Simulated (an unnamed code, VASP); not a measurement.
## Two plane-wave programs on CaO

```
Ca O
1.0
     0.00000    2.41537    2.41537
     2.41537    0.00000    2.41537
     2.41537    2.41537    0.00000
Ca O
1 1
Direct
  0.00000 0.00000 0.00000
  0.50000 0.50000 0.50000
```

Alike in both runs: functional PBE; k mesh 8 × 8 × 8; no spin polarisation.

The unnamed code relaxed the structure, and its values are those at the end. VASP's run is a single point on that final structure, the one shown.

```csv
,VASP,unnamed code
version,VASP 6.6.1,unnamed code
potentials or method,"VASP PAW PBE potentials, release 64 (Ca_sv, O)","scalar-relativistic, plane waves, PAW"
plane-wave cutoff (eV),600,420
occupations,"gaussian, width 0.01 eV",fixed
valence electrons in the cell,16,16
```

|  | VASP | unnamed code | unnamed code less VASP |
| --- | --- | --- | --- |
| gap on the k mesh at the Fermi level (eV) | 3.64 | 3.66 | +0.018 |
| least direct gap on the mesh (eV) | 4.02 | 4.03 | +0.017 |
| pressure (GPa) | 0.4 | 0.0 | -0.43 |

Time and hardware:

|  | unnamed code | VASP |
| --- | --- | --- |
| wall time | 2 s | not given |
| run on | 1 thread | 1 core |
| processor | Intel Xeon at 2.7 GHz | AMD EPYC 7R13 (Zen 3) |
| launch command | `dft run input.yaml --threads 1 --pin off --max-ram 2560MiB --backend cpu --events-out ev --progress --plain --runs-dir out` | `mpirun -np 1 vasp_std > vasp.out` |

Each time is that of a single run on a host shared with other jobs, which can slow it. The unnamed code's time covers its whole relaxation, of 2 steps. The unnamed code was a development build.
